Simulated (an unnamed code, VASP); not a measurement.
**CrO2 in VASP and in the unnamed code**

```
Cr O
1.0
     1.29378    0.74696    5.30689
    -1.29378    0.74696    5.30689
     0.00000   -1.49393    5.30689
Cr O
1 2
Direct
  0.00068 0.00068 0.00068
  0.40615 0.40615 0.40615
  0.26187 0.26187 0.26187
```

Alike in both runs: functional PBEsol; k mesh 12 × 12 × 12; occupations gaussian, width 0.1 eV; no spin polarisation.

The unnamed code relaxed the structure, and its values are those at the end. VASP's run is a single point on that final structure, the one shown.

|  | VASP | unnamed code |
| --- | --- | --- |
| version | VASP 6.6.1 | unnamed code |
| potentials or method | VASP PAW PBE potentials, release 64 (Cr_sv, O) | scalar-relativistic, plane waves, PAW |
| plane-wave cutoff (eV) | 700 | 420 |
| valence electrons in the cell | 26 | 26 |

|  | VASP | unnamed code | unnamed code less VASP |
| --- | --- | --- | --- |
| gap on the k mesh at the Fermi level (eV) | 0.27 | 0.28 | +0.012 |
| least direct gap on the mesh (eV) | 1.52 | 1.52 | +0.005 |
| pressure (GPa) | 0.2 | 0.2 | -0.02 |
| rms of the force components (eV/Å) | 0.012 | 0.002 | -0.0102 |

VASP's potentials were made for PBE, not for PBEsol. With one functional, cell and mesh, what is left measures potentials, basis and numerics.

How long it took:

- unnamed code: 232 s of wall time on 1 thread of an Intel Xeon at 2.5 GHz (Skylake/Cascade Lake), started by `dft run input.yaml --threads 1 --pin off --max-ram 2560MiB --backend cpu --events-out ev --progress --plain --runs-dir out`.

Each run was timed once on a shared host, so it is rough. The unnamed code's time covers its whole relaxation, of 8 steps. The unnamed code was a development build.
